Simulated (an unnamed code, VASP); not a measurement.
# One calculation of Sn, two programs

```
CELL_PARAMETERS angstrom
2.84976 -3.64335 0.00000
2.84976 3.64335 0.00000
0.00000 0.00000 5.65744
ATOMIC_POSITIONS crystal
Sn 0.05527 0.94473 0.75000
Sn 0.55527 0.44473 0.25000
Sn 0.94473 0.05527 0.25000
Sn 0.44473 0.55527 0.75000
```

Alike in both runs: functional LDA; k mesh 10 × 10 × 8; occupations gaussian, width 0.1 eV; no spin polarisation.

The unnamed code relaxed the structure, and its values are those at the end. VASP's run is a single point on that final structure, the one shown.

|  | VASP | unnamed code |
| --- | --- | --- |
| version | VASP 6.6.1 | unnamed code |
| potentials or method | VASP PAW LDA potentials, release 64 (Sn_d) | scalar-relativistic, plane waves, PAW |
| plane-wave cutoff (eV) | 520 | 420 |
| valence electrons in the cell | 56 | 56 |

|  | VASP | unnamed code | unnamed code less VASP |
| --- | --- | --- | --- |
| gap on the k mesh at the Fermi level (eV) | none | none | - |
| pressure (GPa) | 0.0 | 0.0 | +0.03 |

LDA's correlation is that of Perdew and Zunger in VASP and of Perdew and Wang (1992) in the unnamed code. A gap of «none» marks a metal or a gap that the smearing closes.

Cost of the runs:

- unnamed code: 7.8 min of wall time on 1 thread of an Intel Xeon at 2.5 GHz (Skylake/Cascade Lake), started by `dft run input.yaml --threads 1 --pin off --max-ram 2560MiB --backend cpu --events-out ev --progress --plain --runs-dir out`.

Each run was timed once on a shared host, so it is rough. The unnamed code's time covers its whole relaxation, of 8 steps. The unnamed code was a development build.
